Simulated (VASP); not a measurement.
Crystal: InAs.

```
In As
1.0
     0.00000    3.05000    3.05000
     3.05000    0.00000    3.05000
     3.05000    3.05000    0.00000
In As
1 1
Direct
  0.00000 0.00000 0.00000
  0.25000 0.25000 0.25000
```

* Program: VASP 6.6.1
* Task: relaxation of cell and atoms
* Functional: PBE
* Potentials or basis: VASP PAW PBE potentials, release 64 (In_d, As)
* Cutoff: 500 eV
* k mesh: 12 × 12 × 12
* Occupations: gaussian, width 0.1 eV
* Spin: no spin polarisation

At the start: pressure 2.3 GPa; volume 28.37 Å³/atom.

Where does the relaxation end?

Over 5 steps the energy falls by 8.7 meV/atom and the volume is 29.63 Å³/atom (+4.4 %); space group F-43m (No. 216, to 0.1 Å) before and after.

Step by step:
```
step  energy change (eV)  largest force (eV/Å)  pressure (GPa)  volume (Å³)
   1              0.0000                0.0000            2.33        56.75
   2             -0.0152                0.0000           -0.74        60.20
   3             -0.0174                0.0000            0.01        59.25
   4             -0.0174                0.0000           -0.03        59.30
   5             -0.0174                0.0000            0.00        59.25
```

Final structure:
```
In As
1.0
     0.00000    3.09428    3.09428
     3.09428    0.00000    3.09428
     3.09428    3.09428    0.00000
In As
1 1
Direct
  0.00000 0.00000 0.00000
  0.25000 0.25000 0.25000
```

Run time: the PBE cell relaxation behind this (2 atoms in its input) needed 1.7 min on one MPI rank of Intel Xeon 8481C. Command: `mpirun -np 1 vasp_std > vasp.out`. The host was shared, so the time is rough.
